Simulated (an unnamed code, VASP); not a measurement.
# MgS: VASP beside the unnamed code

POSCAR

```
MgS
1.0
    0.0000000000      2.5752381814      2.5752381814
    2.5752381814      0.0000000000      2.5752381814
    2.5752381814      2.5752381814      0.0000000000
Mg S
1 1
Direct
    0.0000000000      0.0000000000      0.0000000000
    0.5000000000      0.5000000000      0.5000000000
```

The input INCAR.step1:

```
PREC = Accurate
ENCUT = 920
ISMEAR = 0
SIGMA = 0.01
LREAL = F
LASPH = T
NELM = 120
NBANDS = 15
GGA = PE
ALGO = Normal
EDIFF = 1E-5
LWAVE = T
LCHARG = F
GGA_COMPAT = F
```

Contents of INCAR.step2:

```
PREC = Accurate
ENCUT = 920
EDIFF = 1E-6
ISMEAR = 0
SIGMA = 0.01
LREAL = F
LASPH = T
NELM = 120
ALGO = Normal
ISIF = 2
LWAVE = F
LCHARG = T
METAGGA = R2SCAN
LMIXTAU = T
LELF = T
LVHAR = T
NBANDS = 15
ISTART = 1
GGA_COMPAT = F
```

KPOINTS

```
regular mesh
0
Gamma
  8 8 8
```

Input for the unnamed code:

```yaml
crystal:
  lattice:
    - [0.0, 2.5752381814, 2.5752381814]
    - [2.5752381814, 0.0, 2.5752381814]
    - [2.5752381814, 2.5752381814, 0.0]
  atoms:
    - { symbol: Mg, position: [0.0, 0.0, 0.0] }
    - { symbol: S, position: [0.5, 0.5, 0.5] }
kpoints:
  mp_grid: { grid: [8, 8, 8] }
hamiltonian:
  xc: r2scan
scf:
  occupations: { method: fixed }
  n_extra_bands: 4
output:
  forces: true
  stress: true
  eigenvalues: true
```

Alike in both runs: task single point; functional r2SCAN; k mesh 8 × 8 × 8; no spin polarisation.

|  | VASP | unnamed code |
| --- | --- | --- |
| version | VASP 6.6.1 | unnamed code |
| potentials or method | VASP PAW PBE potentials, release 64 (Mg_sv, S) | plane waves, PAW |
| plane-wave cutoff (eV) | 920 | 500 |
| occupations | gaussian, width 0.01 eV | fixed |
| valence electrons in the cell | 16 | 16 |

The unnamed code gave:

```
gap on the k mesh at the Fermi level (eV) : 3.53
pressure (GPa)                            : 2.6
```

What did VASP give for the same quantities?

gap on the k mesh at the Fermi level (eV): 3.56; pressure (GPa): 2.7.

VASP's potentials were made for PBE, not for r2SCAN.

How long it took:

- unnamed code: 1 s of wall time on 2 threads of an Arm Neoverse V2, started by `dft run input.yaml --threads 2 --pin off --max-ram 2764MiB --backend cpu --events-out ev --progress --plain --runs-dir out`.

Each run was timed once on a shared host, so it is rough. A time includes anything else that the run computed. The unnamed code was a development build.
